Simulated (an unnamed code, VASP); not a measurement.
**Two plane-wave programs on MoS2**

```
Mo S
1.0
     3.14916   -0.00044   -0.00063
    -1.57496    2.72783   -0.00023
    -0.00495   -0.00493   24.18120
Mo S
4 8
Direct
  0.33070 0.66422 0.12499
  0.33271 0.66781 0.62504
  0.66816 0.33267 0.37495
  0.66843 0.33529 0.87502
  0.33452 0.66575 0.31020
  0.33483 0.66844 0.81027
  0.66367 0.33065 0.06024
  0.66569 0.33422 0.56028
  0.33520 0.66627 0.43971
  0.33544 0.66886 0.93977
  0.66432 0.33109 0.18974
  0.66633 0.33473 0.68979
```

Change from the starting cell: all atoms moved at random, sigma 0.15 Å a component, cell strained at random, sigma 0.01; relaxed back.

Alike in both runs: functional PBE; dispersion D3(BJ); k mesh 12 × 12 × 1; occupations gaussian, width 0.05 eV; no spin polarisation.

The unnamed code relaxed the structure, and its values are those at the end. VASP's run is a single point on that final structure, the one shown.

```csv
,VASP,unnamed code
version,VASP 6.6.1,unnamed code
potentials or method,"VASP PAW PBE potentials, release 64 (Mo_sv, S)","scalar-relativistic, plane waves, PAW"
plane-wave cutoff (eV),520,420
valence electrons in the cell,104,104
```

```csv
,VASP,unnamed code,unnamed code less VASP
gap on the k mesh at the Fermi level (eV),0.80,0.78,-0.016
least direct gap on the mesh (eV),1.70,1.70,-0.004
pressure (GPa),-0.1,0.0,+0.14
rms of the force components (eV/Å),0.007,0.001,-0.0057
```

Run times:

|  | unnamed code | VASP |
| --- | --- | --- |
| wall time | 238 s | not given |
| run on | 2 threads | 1 core |
| processor | Intel Xeon Platinum 8375C (Ice Lake) | virtual AMD Turin |
| launch command | `dft run input.yaml --threads 2 --pin off --max-ram 5120MiB --backend cpu --events-out ev --progress --plain --runs-dir out` | `mpirun -np 1 vasp_std > vasp.out` |

Each time is that of a single run on a shared host, so it is rough. The unnamed code's time covers its whole relaxation, of 6 steps. The unnamed code was a development build.
